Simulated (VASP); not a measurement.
A run of VASP 6.6.1:

Contents of INCAR:

```
SYSTEM = Bi
  ALGO = Fast
  EDIFF = 1E-6
  ENCUT = 520
  GGA = PE
  ISIF = 2
  ISMEAR = -1
  LASPH = .True.
  LCHARG = .False.
  LREAL = .False.
  LWAVE = .False.
  NBANDS = 38
  NELM = 100
  PREC = Accurate
  SIGMA = 0.05
```

KPOINTS

```
k-points
0
Gamma
  7 7 7
  0 0 0
```

POSCAR

```
Bi
1.0
   -4.4497480000      4.4497480000      2.0656320000
    4.4497480000     -4.4497480000      2.0656320000
    4.4497480000      4.4497480000     -2.0656320000
Bi
4
Direct
    0.1479900000      0.3569140000      0.5022990000
    0.8544060000      0.6437410000      0.4955960000
    0.6541790000      0.1478290000      0.7915320000
    0.3442590000      0.8466820000      0.2126560000
```

Potentials or basis: VASP PAW PBE potentials, release 64 (Bi_d).

Run with:

```console
$ cat potpaw_PBE.64/Bi_d/POTCAR > POTCAR
$ mpirun -np 1 vasp_std > vasp.out
```

Hardware: 1 thread of Intel(R) Xeon(R) 6975P-C (Granite Rapids), with other jobs on the host.

Problem. How long does it take, and how much memory?

Solution. It took 18 min on 1 thread of Intel(R) Xeon(R) 6975P-C (Granite Rapids), on a shared host, peak memory 0.86 GiB. Counts: scf iterations 14, k points 172.
